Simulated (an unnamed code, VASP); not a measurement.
## Two plane-wave programs on Pb

Contents of INCAR:

```
  PREC = Accurate
  ENCUT = 520
  EDIFF = 1E-6
  ISMEAR = 0
  SIGMA = 0.1
  LREAL = F
  LASPH = T
  NELM = 60
  ALGO = Normal
  ISIF = 2
  LWAVE = F
  LCHARG = F
  GGA = PE
  NBANDS = 21
```

KPOINTS

```
Automatic mesh
0
Gamma
  12 12 8
```

The input POSCAR:

```
Pb
1.0
    3.4407105104     -1.9866139983      0.0000000000
    3.4407105104      1.9866139983      0.0000000000
   -2.2304959707      0.0000000000      5.6654487934
Pb
2
Direct
    0.8333555300      0.8333555300      0.0000930400
    0.1666444700      0.1666444700      0.9999069600
```

Input for the unnamed code:

```yaml
crystal:
  lattice:
    - [3.4407105104, -1.9866139983, 0.0]
    - [3.4407105104, 1.9866139983, 0.0]
    - [-2.2304959707, 0.0, 5.6654487934]
  atoms:
    - { symbol: Pb, position: [0.83335553, 0.83335553, 9.304e-05] }
    - { symbol: Pb, position: [0.16664447, 0.16664447, 0.99990696] }
basis:
  ecutwfc: 420
kpoints:
  mp_grid: { grid: [12, 12, 8] }
hamiltonian:
  xc: pbe
scf:
  occupations: { method: gaussian, width: 0.1 }
output:
  forces: true
  stress: true
  eigenvalues: true
  populations: true
```

Alike in both runs: task single point; functional PBE; k mesh 12 × 12 × 8; occupations gaussian, width 0.1 eV; no spin polarisation.

```csv
,VASP,unnamed code
version,VASP 6.6.1,unnamed code
potentials or method,"VASP PAW PBE potentials, release 64 (Pb_d)","scalar-relativistic, plane waves, PAW"
plane-wave cutoff (eV),520,420
valence electrons in the cell,28,28
```

|  | VASP | unnamed code | unnamed code less VASP |
| --- | --- | --- | --- |
| gap on the k mesh at the Fermi level (eV) | none | none | - |
| pressure (GPa) | 53.6 | 53.8 | +0.20 |
| traceless stress, the component that is largest in VASP (GPa) | -53.78 | -53.93 | -0.147 |
| rms of the force components (eV/Å) | 0.009 | 0.010 | +0.0002 |

Atom by atom the forces differ by 0.000 eV/Å (rms over components). A gap of «none» marks a metal or a gap that the smearing closes. Both programs put the cell under a high pressure, so it lies far from rest at this level.

Spin-orbit coupling is off throughout.

Time and hardware:

- unnamed code: 67 s of wall time on 1 thread (processor not recorded), started by `dft run input.yaml --threads 1 --pin off --max-ram 1331MiB --backend cpu --events-out ev --progress --plain --runs-dir out`.

Each time is that of a single run on a host shared with other jobs, which can slow it. A run may also have computed things that aren't shown. The unnamed code was a development build.
